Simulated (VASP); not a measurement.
# GaP (F-43m) in VASP: relaxation of cell and atoms with LDA

Aim: the relaxation of cell and atoms of GaP with LDA.

Everything below comes from runs of VASP 6.6.1. Logs are shortened: lines on timing, memory, paths and dates and some standing lists are left out, and cuts for length are marked.

## (1) The cell of the first run

The structure is cubic, space group F-43m (No. 216). Conventional cell: a = 5.452 Å, b = 5.452 Å, c = 5.452 Å, α = 90.00°, β = 90.00°, γ = 90.00°. Within 3.1 Å of Ga (site symmetry -43m) lie 4 P at 2.36 Å. P (site symmetry -43m) has 4 Ga at 2.36 Å within 3.1 Å.

## (2) Relaxation of cell and atoms, LDA

File INCAR:

```
SYSTEM = GaP
ALGO = Normal
EDIFF = 1E-7
EDIFFG = -0.002
ENCUT = 500
GGA_COMPAT = .FALSE.
IBRION = 2
ISIF = 3
ISMEAR = 0
LASPH = .TRUE.
LCHARG = .FALSE.
LREAL = .FALSE.
LWAVE = .FALSE.
NELM = 120
NELMIN = 4
NSW = 100
PREC = Accurate
SIGMA = 0.02
```

File KPOINTS:

```
k-points
0
G
  8 8 8
  0 0 0
```

File POSCAR:

```
GaP
1.0
    0.0000000000      2.7258124900      2.7258124900
    2.7258124900      0.0000000000      2.7258124900
    2.7258124900      2.7258124900      0.0000000000
Ga P
1 1
Direct
    0.0000000000      0.0000000000      0.0000000000
    0.7500000000      0.7500000000      0.7500000000
```

Potentials or basis: VASP PAW LDA potentials, release 64 (Ga_d, P).

Launch:

```sh
$ cat potpaw_LDA.64/Ga_d/POTCAR potpaw_LDA.64/P/POTCAR > POTCAR
$ mpirun -np 1 vasp_std > vasp.out
```

OUTCAR:

```text
SYSTEM = GaP
   EDIFF = 1E-7
   EDIFFG = -0.002
   ENCUT = 500
   IBRION = 2
   ISIF = 3
   ISMEAR = 0
   LASPH = .TRUE.
   LREAL = .FALSE.
   NELM = 120
   NELMIN = 4
   NSW = 100
   PREC = Accurate

 ion  position               nearest neighbor table
   1  0.000  0.000  0.000-   2 2.36   2 2.36   2 2.36   2 2.36
   2  0.750  0.750  0.750-   1 2.36   1 2.36   1 2.36   1 2.36

  LATTYP: Found a face centered cubic cell.
 ALAT       =     5.4516249800

  Lattice vectors:

 A1 = (   0.0000000000,   2.7258124900,   2.7258124900)
 A2 = (   2.7258124900,   0.0000000000,   2.7258124900)
 A3 = (   2.7258124900,   2.7258124900,   0.0000000000)

Analysis of symmetry for initial positions (statically):
=====================================================================
 Subroutine PRICEL returns:
 Original cell was already a primitive cell.

 Routine SETGRP: Setting up the symmetry group for a
 face centered cubic supercell.

 Subroutine GETGRP returns: Found 24 space group operations
 (whereof 24 operations were pure point group operations)
 out of a pool of 48 trial point group operations.

The static configuration has the point symmetry T_d .

Analysis of symmetry for dynamics (positions and initial velocities):
=====================================================================
 Subroutine PRICEL returns:
 Original cell was already a primitive cell.

 Routine SETGRP: Setting up the symmetry group for a
 face centered cubic supercell.

 Subroutine GETGRP returns: Found 24 space group operations
 (whereof 24 operations were pure point group operations)
 out of a pool of 48 trial point group operations.

The dynamic configuration has the point symmetry T_d .

 Subroutine INISYM returns: Found 24 space group operations
 (whereof 24 operations are pure point group operations),
 and found     1 'primitive' translations

----------------------------------------------------------------------------------------

                                     Primitive cell

  volume of cell :      40.5059

  direct lattice vectors                    reciprocal lattice vectors
     0.000000000  2.725812490  2.725812490    -0.183431546  0.183431546  0.183431546
     2.725812490  0.000000000  2.725812490     0.183431546 -0.183431546  0.183431546
     2.725812490  2.725812490  0.000000000     0.183431546  0.183431546 -0.183431546

  length of vectors
     3.854880992  3.854880992  3.854880992     0.317712758  0.317712758  0.317712758

  position of ions in fractional coordinates (direct lattice)
     0.000000000  0.000000000  0.000000000
     0.750000000  0.750000000  0.750000000

  ion indices of the primitive-cell ions
   primitive index   ion index
                 1           1
                 2           2

----------------------------------------------------------------------------------------

 KPOINTS: k-points

Automatic generation of k-mesh.
 Grid dimensions read from file:
 generate k-points for:    8    8    8

 Generating k-lattice:

  Cartesian coordinates                     Fractional coordinates (reciprocal lattice)
    -0.022928943  0.022928943  0.022928943     0.125000000  0.000000000  0.000000000
     0.022928943 -0.022928943  0.022928943     0.000000000  0.125000000  0.000000000
     0.022928943  0.022928943 -0.022928943     0.000000000  0.000000000  0.125000000

  Length of vectors
     0.039714095  0.039714095  0.039714095

  Shift w.r.t. Gamma in fractional coordinates (k-lattice)
     0.000000000  0.000000000  0.000000000

 Subroutine IBZKPT returns following result:
 ===========================================

 Found     29 irreducible k-points:

 Following reciprocal coordinates:
            Coordinates               Weight
  0.000000  0.000000  0.000000      1.000000
  0.125000  0.000000  0.000000      8.000000
  0.250000  0.000000  0.000000      8.000000
  0.375000  0.000000  0.000000      8.000000
  0.500000  0.000000  0.000000      4.000000
  0.125000  0.125000  0.000000      6.000000
[... 16 lines left out ...]
  0.500000  0.250000  0.125000     48.000000
 -0.375000  0.250000  0.125000     24.000000
 [... further k-points ...]
   k-points           NKPTS =     29   k-points in BZ     NKDIM =     29   number of bands    NBANDS=     13
   number of dos      NEDOS =    301   number of ions     NIONS =      2
   total plane-waves  NPLWV =  21952
   dimension x,y,z NGX =    28 NGY =   28 NGZ =   28
   dimension x,y,z NGXF=    56 NGYF=   56 NGZF=   56
   ions per type =               1   1
   NGX,Y,Z   is equivalent  to a cutoff of  12.08, 12.08, 12.08 a.u.
   NGXF,Y,Z  is equivalent  to a cutoff of  24.15, 24.15, 24.15 a.u.
 SYSTEM =  GaP
   PREC   = accura    normal or accurate (medium, high low for compatibility)
   ISTART =      0    job   : 0-new  1-cont  2-samecut
   ICHARG =      2    charge: 1-file 2-atom 10-const
   ISPIN  =      1    spin polarized calculation?
   LNONCOLLINEAR =      F non collinear calculations
   LSORBIT =      F    spin-orbit coupling
   LASPH  =      T    aspherical Exc in radial PAW
   ENCUT  =  500.0 eV  36.75 Ry    6.06 a.u.   7.03  7.03  7.03*2*pi/ulx,y,z
   NELM   =    120;   NELMIN=  4; NELMDL= -5     # of ELM steps
   EDIFF  = 0.1E-06   stopping-criterion for ELM
   LREAL  =      F    real-space projection
   EDIFFG = -.2E-02   stopping-criterion for IOM
   NSW    =    100    number of steps for IOM
   IBRION =      2    ionic relax: 0-MD 1-quasi-New 2-CG
   NFREE  =      1    steps in history (QN), initial steepest desc. (CG)
   ISIF   =      3    stress and relaxation
   ISYM   =      2    0-nonsym 1-usesym 2-fastsym
   POTIM  = 0.5000    time-step for ionic-motion
   TEBEG  =    0.0;   TEEND  =   0.0 temperature during run
   PSTRESS=    0.0 pullay stress
   NELECT =      18.0000    total number of electrons
   NUPDOWN=      -1.0000    fix difference up-down
   EMIN   =  10.00;   EMAX   =-10.00  energy-range for DOS
   EFERMI =   0.00;   METHOD = LEGACY
   ISMEAR =     0;   SIGMA  =   0.02  broadening in eV -4-tet -1-fermi 0-gaus
   EFERMI_NEDOS =   21; number of points for ismear=-14 and -15
   IALGO  =     38    algorithm
   IMIX   =      4    mixing-type and parameters
     AMIX     =   0.40;   BMIX     =  1.00
     AMIX_MAG =   1.60;   BMIX_MAG =  1.00
  volume/ion in A,a.u.               =      20.25       136.67
  Fermi-wavevector in a.u.,A,eV,Ry     =   1.249280  2.360796 21.234610  1.560700
  Thomas-Fermi vector in A             =   2.383328
   LORBIT       =      0    0 simple, 1 ext, 2 COOP (PROOUT), +10 PAW based schemes
   GGA     = CA    functional components
   LHFCALC =     F    Hartree Fock is set to
   AEXX    =    0.0000 exact exchange contribution
   IVDW    =     0    specifies the selected vdW correction
   LEPSILON=     F    determine dielectric tensor
   LRPA    =     F    only Hartree local field effects (RPA)
 conjugate gradient relaxation of ions
 non-spin polarized calculation
 Gauss-broadening in eV      SIGMA  =   0.02
  energy-cutoff  :      500.00
  volume of cell :       40.51
 maximum number of plane-waves:      1056
   NGX = 13   NGY = 13   NGZ = 13

--------------------------------------- Ionic step        1  -------------------------------------------

 number of electron      18.0000016 magnetization

 Free energy of the ion-electron system (eV)
  ---------------------------------------------------
  ext. energy  EPLUGINS =         0.00000000
  ---------------------------------------------------
  free energy    TOTEN  =       -10.43975825 eV

  energy without entropy =      -10.43975825  energy(sigma->0) =      -10.43975825

------------------------ aborting loop because EDIFF is reached ----------------------------------------

  FORCE on cell =-STRESS in cart. coord.  units (eV):
  Direction    XX          YY          ZZ          XY          YZ          ZX
  --------------------------------------------------------------------------------------
  -------------------------------------------------------------------------------------
  Total       -0.6807597     -0.6807597     -0.6807597     -0.0000000      0.0000000     -0.0000000
  in kB      -26.9269090    -26.9269090    -26.9269090     -0.0000000      0.0000000     -0.0000000
  external PRESSURE =     -26.9269090 kB  Pullay stress =       0.0000000 kB
[... 57 lines left out ...]
  energy  without entropy=      -10.4474314898  energy(sigma->0) =      -10.44743149

--------------------------------------- Ionic step        3  -------------------------------------------

 number of electron      17.9999999 magnetization

 Free energy of the ion-electron system (eV)
  ---------------------------------------------------
  ext. energy  EPLUGINS =         0.00000000
  ---------------------------------------------------
  free energy    TOTEN  =       -10.45087070 eV

  energy without entropy =      -10.45087070  energy(sigma->0) =      -10.45087070

 E-fermi :   4.9195     XC(G=0): -10.3052

 val. band max:        4.8356610461   @ k =   0.0000   0.0000   0.0000
 cond. band min:       6.2676627050   @ k =   0.5000   0.5000   0.0000
 fundamental gap:      1.4320016589
 Fermi energy:         4.9195182486

 k-point     1 :       0.0000    0.0000    0.0000
  band No.  band energies     occupation
      1      -9.9279      2.00000
      2      -9.9279      2.00000
      3      -9.9279      2.00000
      4      -9.8200      2.00000
      5      -9.8200      2.00000
      6      -7.9153      2.00000
      7       4.8357      2.00000
      8       4.8357      2.00000
      9       4.8357      2.00000
     10       6.7350      0.00000
     11       8.6193      0.00000
     12       8.6193      0.00000
     13       8.6193      0.00000
[... 353 lines left out ...]
 k-point    24 :      -0.3750    0.2500    0.1250
  band No.  band energies     occupation
      1     -10.0196      2.00000
      2      -9.8948      2.00000
      3      -9.8811      2.00000
      4      -9.8260      2.00000
      5      -9.8120      2.00000
      6      -5.2958      2.00000
      7      -1.8131      2.00000
      8       1.4765      2.00000
      9       2.7885      2.00000
     10       8.2697      0.00000
     11       8.9877      0.00000
     12      11.2960      0.00000
     13      12.7341      0.00000

 [... further k-points ...]

------------------------ aborting loop because EDIFF is reached ----------------------------------------

  FORCE on cell =-STRESS in cart. coord.  units (eV):
  Direction    XX          YY          ZZ          XY          YZ          ZX
  --------------------------------------------------------------------------------------
  -------------------------------------------------------------------------------------
  Total       -0.0018371     -0.0018371     -0.0018371      0.0000000      0.0000000      0.0000000
  in kB       -0.0750404     -0.0750404     -0.0750404      0.0000000      0.0000000      0.0000000
  external PRESSURE =      -0.0750404 kB  Pullay stress =       0.0000000 kB
[... 17 lines left out ...]
  FREE ENERGIE OF THE ION-ELECTRON SYSTEM (eV)
  ---------------------------------------------------
  free  energy   TOTEN  =       -10.4508707043 eV

  energy  without entropy=      -10.4508707043  energy(sigma->0) =      -10.45087070

 reached required accuracy - stopping structural energy minimisation
```

Wall time 45 s (1 thread of Intel Xeon 8481C, shared host); peak memory 0.14 GiB.

Results:

```yaml
Free_energy: -10.4509 eV
Relaxed_volume: 19.61 Å³/atom
Relaxed_cell: a = 3.814 Å, b = 3.814 Å, c = 3.814 Å, α = 60.00°, β = 60.00°, γ = 60.00°
Space_group_after_relaxing_to_0.1_Å: F-43m (No. 216)
Energy_gained_by_relaxing: 5.6 meV/atom
Ionic_steps: 3
Pressure_after_relaxing: 0.0 GPa
Band_gap_on_the_k_mesh: 1.43 eV (least direct gap 1.90 eV)
```

Step by step:
```tsv
step	energy change (eV)	largest force (eV/Å)	pressure (GPa)	volume (Å³)
1	0.0000	0.0000	-2.69	40.51
2	-0.0077	0.0000	1.64	38.54
3	-0.0111	0.0000	-0.01	39.22
```

Final structure:
```
CELL_PARAMETERS angstrom
0.00000 2.69676 2.69676
2.69676 0.00000 2.69676
2.69676 2.69676 0.00000
ATOMIC_POSITIONS crystal
Ga 0.00000 0.00000 0.00000
P 0.75000 0.75000 0.75000
```

Levels at points of the mesh, in eV from the valence-band top:
```csv
k point,band 5,band 6,band 7,band 8,band 9,band 10,band 11,band 12,band 13
"(0.00, 0.00, 0.00)",-14.66,-12.75,0.00,0.00,0.00,1.90,3.78,3.78,3.78
"(0.50, 0.00, 0.00)",-14.65,-10.56,-6.89,-1.18,-1.18,1.61,4.62,4.62,8.11
"(0.50, 0.50, 0.00)",-14.63,-9.60,-6.99,-2.82,-2.82,1.43,1.65,10.69,10.69
```

A k mesh can miss the band edges.
